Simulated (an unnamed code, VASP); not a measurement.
## KCd2P2: VASP beside the unnamed code

File INCAR:

```
SYSTEM = KCd2P2
PREC = Accurate
ENCUT = 500
EDIFF = 1E-7
ISMEAR = 0
SIGMA = 0.1
LREAL = .FALSE.
LASPH = .TRUE.
NELM = 120
ALGO = Normal
ISIF = 3
LWAVE = .FALSE.
LCHARG = .FALSE.
GGA = PE
IBRION = 2
NSW = 90
EDIFFG = -0.04
GGA_COMPAT = .FALSE.
NELMIN = 4
```

The input KPOINTS:

```
Automatic mesh
0
G
  4 4 4
  0 0 0
```

The input POSCAR:

```
KCd2P2
1.0
    0.0000000000      2.9913234900      6.5939103100
    2.9587198800      0.0000000000      6.5939103100
    2.9587198800      2.9913234900      0.0000000000
K Cd P
1 2 2
Direct
    0.0000000000      0.0000000000      0.0000000000
    0.3612000000      0.3612000000      0.6388000000
    0.6388000000      0.6388000000      0.3612000000
    0.7500000000      0.7500000000      0.7500000000
    0.2500000000      0.2500000000      0.2500000000
```

Input for the unnamed code:

```yaml
crystal:
  lattice:
    - [0.0, 2.99132349, 6.59391031]
    - [2.95871988, 0.0, 6.59391031]
    - [2.95871988, 2.99132349, 0.0]
  atoms:
    - { symbol: K, position: [0.0, 0.0, 0.0] }
    - { symbol: Cd, position: [0.3612, 0.3612, 0.6388] }
    - { symbol: Cd, position: [0.6388, 0.6388, 0.3612] }
    - { symbol: P, position: [0.75, 0.75, 0.75] }
    - { symbol: P, position: [0.25, 0.25, 0.25] }
basis:
  ecutwfc: 420
kpoints:
  mp_grid: { grid: [4, 4, 4] }
hamiltonian:
  xc: pbe
scf:
  occupations: { method: gaussian, width: 0.1 }
  lower_state_search: "off"
output:
  forces: true
  stress: true
  eigenvalues: true
relax:
  adjacent_minimum: "off"
  f_tol: 0.04
  max_steps: 70
  cell: { stress_tol: 0.4 }
```

Change from the starting cell: species swapped into the SrFe2As2 type (Fmmm, No. 69).

Alike in both runs: task relaxation of cell and atoms; functional PBE; k mesh 4 × 4 × 4; occupations gaussian, width 0.1 eV; no spin polarisation.

```csv
,VASP,unnamed code
version,VASP 6.6.1,unnamed code
potentials or method,"VASP PAW PBE potentials, release 64 (K_sv, Cd, P)","scalar-relativistic, plane waves, PAW"
plane-wave cutoff (eV),500,420
valence electrons in the cell,43,59
```

|  | VASP | unnamed code | unnamed code less VASP |
| --- | --- | --- | --- |
| gap on the k mesh at the Fermi level, each at its own relaxed structure (eV) | none | none | - |
| relaxed volume (Å³/atom) | 24.42 | 24.32 | -0.105 |
| relaxed length of the cell vector where the two differ most in proportion (Å) | 6.352 | 6.324 | -0.0274 |

A gap of «none» marks a metal or a gap that the smearing closes. VASP's potentials hold 43 valence electrons a cell and the unnamed code's 59, so a difference there can come from the potentials and not from the codes.

The k mesh is coarse, so the values compare programs but aren't converged.

Time and hardware:

|  | VASP | unnamed code |
| --- | --- | --- |
| wall time | not given | 35 s |
| run on | 1 core | 1 thread |
| processor | virtual AMD Turin | Intel Xeon 6975P-C (Granite Rapids) |
| launch command | `mpirun -np 1 vasp_std > vasp.out` | `dft run input.yaml --threads 1 --pin off --max-ram 2560MiB --backend cpu --events-out ev --progress --plain --runs-dir out` |

Each run was timed once on a host shared with other jobs, which can slow it. The unnamed code's time covers its whole relaxation, of 14 steps. The unnamed code was a development build. These times show the scale of the cost.
